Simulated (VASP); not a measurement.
# B3P2 (Cmc2_1) in VASP: single point with PBE

Aim: the single point of B3P2 with PBE.

Everything below comes from runs of VASP 6.6.1. Logs are shortened: lines on timing, memory, paths and dates and some standing lists are left out, and cuts for length are marked.

## (1) The cell of the first run

Symmetry: Cmc2_1, No. 36, orthorhombic system. The conventional cell has a = 8.887 Å, b = 4.547 Å, c = 5.291 Å, α = 90.00°, β = 90.00°, γ = 90.00°. B (site symmetry m) has 2 B at 1.84 Å and 2 P at 2.03 Å within 2.4 Å. B (site symmetry 1) has 1 B at 1.84 Å and 3 P at 1.95 to 1.98 Å within 2.4 Å. Within 2.6 Å of P (site symmetry 1) lie 4 B at 1.95 to 2.03 Å.

The cell was generated, and may not be a known phase.

## (2) Single point, PBE

The input, INCAR:

```
PREC = Accurate
ENCUT = 500
EDIFF = 1E-6
ISMEAR = 0
SIGMA = 0.2
LREAL = False
LASPH = True
NELM = 120
ALGO = Normal
ISIF = 2
LWAVE = False
LCHARG = True
GGA = PE
LELF = True
LVHAR = True
NBANDS = 30
GGA_COMPAT = False
```

The input, KPOINTS:

```
regular mesh
0
Gamma
  4 4 4
```

The input, POSCAR:

```
B3P2
1.0
    4.4434186440     -2.2733722405      0.0000000000
    4.4434186440      2.2733722405      0.0000000000
    0.0000000000      0.0000000000      5.2910095092
B P
6 4
Direct
    1.0174153576     -0.0174153576      0.4905946928
   -0.0174153576      1.0174153576     -0.0094053072
    0.4440814464      0.8427744898      0.4299682142
    0.5559185536      0.1572255102      0.9299682142
    0.8427744898      0.4440814464      0.9299682142
    0.1572255102      0.5559185536      0.4299682142
    0.5456771778      0.1455329072      0.5610344594
    0.4543228222      0.8544670928      0.0610344594
    0.1455329072      0.5456771778      0.0610344594
    0.8544670928      0.4543228222      0.5610344594
```

Potentials or basis: VASP PAW PBE potentials, release 64 (B, P).

The run is started by

```bash
$ cat potpaw_PBE.64/B/POTCAR potpaw_PBE.64/P/POTCAR > POTCAR
$ mpirun -np 1 vasp_std > vasp.out
```

OUTCAR:

```text
PREC = Accurate
   ENCUT = 500
   EDIFF = 1E-6
   ISMEAR = 0
   LREAL = False
   LASPH = True
   NELM = 120
   ISIF = 2
   GGA = PE

 ion  position               nearest neighbor table
   1  0.017  0.983  0.491-   3 1.84   6 1.84   7 2.03  10 2.03
   2  0.983  0.017  0.991-   4 1.84   5 1.84   8 2.03   9 2.03
   3  0.444  0.843  0.430-   1 1.84  10 1.95   8 1.95   7 1.98
   4  0.556  0.157  0.930-   2 1.84   9 1.95   7 1.95   8 1.98
   5  0.843  0.444  0.930-   2 1.84   8 1.95  10 1.95   9 1.98
   6  0.157  0.556  0.430-   1 1.84   7 1.95   9 1.95  10 1.98
   7  0.546  0.146  0.561-   6 1.95   4 1.95   3 1.98   1 2.03  10 2.74  10 2.84  10 2.84
   8  0.454  0.854  0.061-   5 1.95   3 1.95   4 1.98   2 2.03   9 2.74   9 2.84   9 2.84
   9  0.146  0.546  0.061-   4 1.95   6 1.95   5 1.98   2 2.03   8 2.74   8 2.84   8 2.84
  10  0.854  0.454  0.561-   3 1.95   5 1.95   6 1.98   1 2.03   7 2.74   7 2.84   7 2.84

  LATTYP: Found a base centered orthorhombic cell.
 ALAT       =     4.5467444810
 B/A-ratio  =     1.9545495299
 C/A-ratio  =     1.1636918528

  Lattice vectors:

 A1 = (  -4.4434186440,  -2.2733722405,   0.0000000000)
 A2 = (   4.4434186440,  -2.2733722405,   0.0000000000)
 A3 = (   0.0000000000,   0.0000000000,   5.2910095092)

Analysis of symmetry for initial positions (statically):
=====================================================================
 Subroutine PRICEL returns:
 Original cell was already a primitive cell.

 Routine SETGRP: Setting up the symmetry group for a
 base centered orthorhombic supercell.

 Subroutine GETGRP returns: Found  4 space group operations
 (whereof  2 operations were pure point group operations)
 out of a pool of  8 trial point group operations.

The static configuration has the point symmetry C_1h.
 The point group associated with its full space group is C_2v.

Analysis of symmetry for dynamics (positions and initial velocities):
=====================================================================
 Subroutine PRICEL returns:
 Original cell was already a primitive cell.

 Routine SETGRP: Setting up the symmetry group for a
 base centered orthorhombic supercell.

 Subroutine GETGRP returns: Found  4 space group operations
 (whereof  2 operations were pure point group operations)
 out of a pool of  8 trial point group operations.

The dynamic configuration has the point symmetry C_1h.
 The point group associated with its full space group is C_2v.

 Subroutine INISYM returns: Found  4 space group operations
 (whereof  2 operations are pure point group operations),
 and found     1 'primitive' translations

----------------------------------------------------------------------------------------

                                     Primitive cell

  volume of cell :     106.8947

  direct lattice vectors                    reciprocal lattice vectors
     4.443418644 -2.273372241  0.000000000     0.112525972 -0.219937585  0.000000000
     4.443418644  2.273372241  0.000000000     0.112525972  0.219937585  0.000000000
     0.000000000  0.000000000  5.291009509     0.000000000  0.000000000  0.188999849

  length of vectors
     4.991211335  4.991211335  5.291009509     0.247051888  0.247051888  0.188999849

  position of ions in fractional coordinates (direct lattice)
     0.017415358  0.982584642  0.490594693
     0.982584642  0.017415358  0.990594693
     0.444081446  0.842774490  0.429968214
     0.555918554  0.157225510  0.929968214
     0.842774490  0.444081446  0.929968214
     0.157225510  0.555918554  0.429968214
     0.545677178  0.145532907  0.561034459
     0.454322822  0.854467093  0.061034459
     0.145532907  0.545677178  0.061034459
     0.854467093  0.454322822  0.561034459

  ion indices of the primitive-cell ions
   primitive index   ion index
                 1           1
                 2           2
                 3           3
                 4           4
                 5           5
                 6           6
                 7           7
                 8           8
                 9           9
                10          10

----------------------------------------------------------------------------------------

 KPOINTS: regular mesh

Automatic generation of k-mesh.
 Grid dimensions read from file:
 generate k-points for:    4    4    4

 Generating k-lattice:

  Cartesian coordinates                     Fractional coordinates (reciprocal lattice)
     0.028131493 -0.054984396  0.000000000     0.250000000  0.000000000  0.000000000
     0.028131493  0.054984396  0.000000000     0.000000000  0.250000000  0.000000000
     0.000000000  0.000000000  0.047249962     0.000000000  0.000000000  0.250000000

  Length of vectors
     0.061762972  0.061762972  0.047249962

  Shift w.r.t. Gamma in fractional coordinates (k-lattice)
     0.000000000  0.000000000  0.000000000

 Subroutine IBZKPT returns following result:
 ===========================================

 Found     21 irreducible k-points:

 Following reciprocal coordinates:
            Coordinates               Weight
  0.000000  0.000000  0.000000      1.000000
  0.250000 -0.000000  0.000000      4.000000
  0.500000 -0.000000  0.000000      2.000000
  0.250000  0.250000  0.000000      2.000000
  0.500000  0.250000  0.000000      4.000000
 -0.250000  0.250000  0.000000      2.000000
[... 13 lines left out ...]
 -0.250000  0.250000  0.500000      2.000000
  0.500000  0.500000  0.500000      1.000000
   k-points           NKPTS =     21   k-points in BZ     NKDIM =     21   number of bands    NBANDS=     30
   number of dos      NEDOS =    301   number of ions     NIONS =     10
   total plane-waves  NPLWV =  51840
   dimension x,y,z NGX =    36 NGY =   36 NGZ =   40
   dimension x,y,z NGXF=    72 NGYF=   72 NGZF=   80
   ions per type =               6   4
   NGX,Y,Z   is equivalent  to a cutoff of  11.99, 11.99, 12.57 a.u.
   NGXF,Y,Z  is equivalent  to a cutoff of  23.98, 23.98, 25.14 a.u.
 SYSTEM =  unknown system
   PREC   = accura    normal or accurate (medium, high low for compatibility)
   ISTART =      0    job   : 0-new  1-cont  2-samecut
   ICHARG =      2    charge: 1-file 2-atom 10-const
   ISPIN  =      1    spin polarized calculation?
   LNONCOLLINEAR =      F non collinear calculations
   LSORBIT =      F    spin-orbit coupling
   LASPH  =      T    aspherical Exc in radial PAW
   ENCUT  =  500.0 eV  36.75 Ry    6.06 a.u.   9.10  9.10  9.65*2*pi/ulx,y,z
   NELM   =    120;   NELMIN=  2; NELMDL= -5     # of ELM steps
   EDIFF  = 0.1E-05   stopping-criterion for ELM
   LREAL  =      F    real-space projection
   EDIFFG = 0.1E-04   stopping-criterion for IOM
   NSW    =      0    number of steps for IOM
   IBRION =     -1    ionic relax: 0-MD 1-quasi-New 2-CG
   NFREE  =      0    steps in history (QN), initial steepest desc. (CG)
   ISIF   =      2    stress and relaxation
   ISYM   =      2    0-nonsym 1-usesym 2-fastsym
   POTIM  = 0.5000    time-step for ionic-motion
   TEBEG  =    0.0;   TEEND  =   0.0 temperature during run
   PSTRESS=    0.0 pullay stress
   NELECT =      38.0000    total number of electrons
   NUPDOWN=      -1.0000    fix difference up-down
   EMIN   =  10.00;   EMAX   =-10.00  energy-range for DOS
   EFERMI =   0.00;   METHOD = LEGACY
   ISMEAR =     0;   SIGMA  =   0.20  broadening in eV -4-tet -1-fermi 0-gaus
   EFERMI_NEDOS =   21; number of points for ismear=-14 and -15
   IALGO  =     38    algorithm
   IMIX   =      4    mixing-type and parameters
     AMIX     =   0.40;   BMIX     =  1.00
     AMIX_MAG =   1.60;   BMIX_MAG =  1.00
  volume/ion in A,a.u.               =      10.69        72.14
  Fermi-wavevector in a.u.,A,eV,Ry     =   1.159713  2.191540 18.298947  1.344935
  Thomas-Fermi vector in A             =   2.296303
   LORBIT       =      0    0 simple, 1 ext, 2 COOP (PROOUT), +10 PAW based schemes
   GGA     = PE    functional components
   LHFCALC =     F    Hartree Fock is set to
   AEXX    =    0.0000 exact exchange contribution
   IVDW    =     0    specifies the selected vdW correction
   LEPSILON=     F    determine dielectric tensor
   LRPA    =     F    only Hartree local field effects (RPA)
 non-spin polarized calculation
 Gauss-broadening in eV      SIGMA  =   0.20
  energy-cutoff  :      500.00
  volume of cell :      106.89
 maximum number of plane-waves:      2738
   NGX = 19   NGY = 19   NGZ = 19

 number of electron      38.0000001 magnetization

 Free energy of the ion-electron system (eV)
  ---------------------------------------------------
  ext. energy  EPLUGINS =         0.00000000
  ---------------------------------------------------
  free energy    TOTEN  =       -58.86177132 eV

  energy without entropy =      -58.80398669  energy(sigma->0) =      -58.83287900

 E-fermi :   7.9067     XC(G=0): -11.1786

 val. band max:        7.8814849520   @ k =   0.5000  -0.0000   0.2500
 cond. band min:       7.9447522818   @ k =   0.5000   0.2500   0.5000
 fundamental gap:      0.0632673298
 Fermi energy:         7.9066842027

 k-point     1 :       0.0000    0.0000    0.0000
  band No.  band energies     occupation
      1      -8.3592      2.00000
      2      -5.3352      2.00000
      3      -2.8782      2.00000
      4      -2.4295      2.00000
      5      -2.2527      2.00000
      6      -1.2763      2.00000
[... 22 lines left out ...]
     29      15.1057      0.00000
     30      15.2812      0.00000

 k-point     2 :       0.2500   -0.0000    0.0000
  band No.  band energies     occupation
      1      -7.8998      2.00000
      2      -5.1515      2.00000
      3      -4.1635      2.00000
      4      -3.2650      2.00000
      5      -2.3175      2.00000
      6      -0.7516      2.00000
[... 619 lines left out ...]
 k-point    21 :       0.5000    0.5000    0.5000
  band No.  band energies     occupation
      1      -6.2438      2.00000
      2      -6.2438      2.00000
      3      -5.2342      2.00000
      4      -5.2342      2.00000
      5      -0.9695      2.00000
      6      -0.9695      2.00000
[... 22 lines left out ...]
     29      13.8740      0.00000
     30      13.8740      0.00000

------------------------ aborting loop because EDIFF is reached ----------------------------------------

  FORCE on cell =-STRESS in cart. coord.  units (eV):
  Direction    XX          YY          ZZ          XY          YZ          ZX
  --------------------------------------------------------------------------------------
  -------------------------------------------------------------------------------------
  Total       -0.2056927     -0.1099280      0.2517741      0.0000000      0.0000000      0.0000000
  in kB       -3.0829973     -1.6476405      3.7736814      0.0000000      0.0000000      0.0000000
  external PRESSURE =      -0.3189855 kB  Pullay stress =       0.0000000 kB

 VOLUME and BASIS-vectors are now :
 -----------------------------------------------------------------------------
  energy-cutoff  :      500.00
  volume of cell :      106.89
      direct lattice vectors                 reciprocal lattice vectors
     4.443418644 -2.273372241  0.000000000     0.112525972 -0.219937585  0.000000000
     4.443418644  2.273372241  0.000000000     0.112525972  0.219937585  0.000000000
     0.000000000  0.000000000  5.291009509     0.000000000  0.000000000  0.188999849

 POSITION                                       TOTAL-FORCE (eV/Angst)
 -----------------------------------------------------------------------------------
      4.44342      2.19419      2.59574         0.000000      0.027092      0.002566
      4.44342     -2.19419      5.24125         0.000000     -0.027092      0.002566
      5.71804      0.90638      2.27497         0.018177     -0.003803     -0.010109
      3.16880     -0.90638      4.92047        -0.018177      0.003803     -0.010109
      5.71804     -0.90638      4.92047         0.018177      0.003803     -0.010109
      3.16880      0.90638      2.27497        -0.018177     -0.003803     -0.010109
      3.07134     -0.90968      2.96844         0.005272     -0.001961      0.008826
      5.81550      0.90968      0.32293        -0.005272      0.001961      0.008826
      3.07134      0.90968      0.32293         0.005272      0.001961      0.008826
      5.81550     -0.90968      2.96844        -0.005272     -0.001961      0.008826
 -----------------------------------------------------------------------------------
    total drift:                               -0.000000      0.000000      0.000221

  FREE ENERGIE OF THE ION-ELECTRON SYSTEM (eV)
  ---------------------------------------------------
  free  energy   TOTEN  =       -58.8617713158 eV

  energy  without entropy=      -58.8039866891  energy(sigma->0) =      -58.83287900
```

Run time: 73 s. Hardware: 1 thread of Intel Xeon 8481C, shared host; peak memory 0.22 GiB.

Results:

```
Free energy            : -58.8618 eV
Pressure               : 0.0 GPa
Largest force          : 0.027 eV/Å
Band gap on the k mesh : zero (bands 19 and 20 overlap by 1.67 eV)
```

Forces on the atoms (eV/Å):
```
B    0.000  0.027  0.003
B    0.000 -0.027  0.003
B    0.018 -0.004 -0.010
B   -0.018  0.004 -0.010
B    0.018  0.004 -0.010
B   -0.018 -0.004 -0.010
P    0.005 -0.002  0.009
P   -0.005  0.002  0.009
P    0.005  0.002  0.009
P   -0.005 -0.002  0.009
```

Caveat: the k points lie up to 0.39 Å⁻¹ apart, too coarse for converged energies and pressures of a metal.

The gap in the log of VASP goes by the Fermi energy; the results here count the filled bands.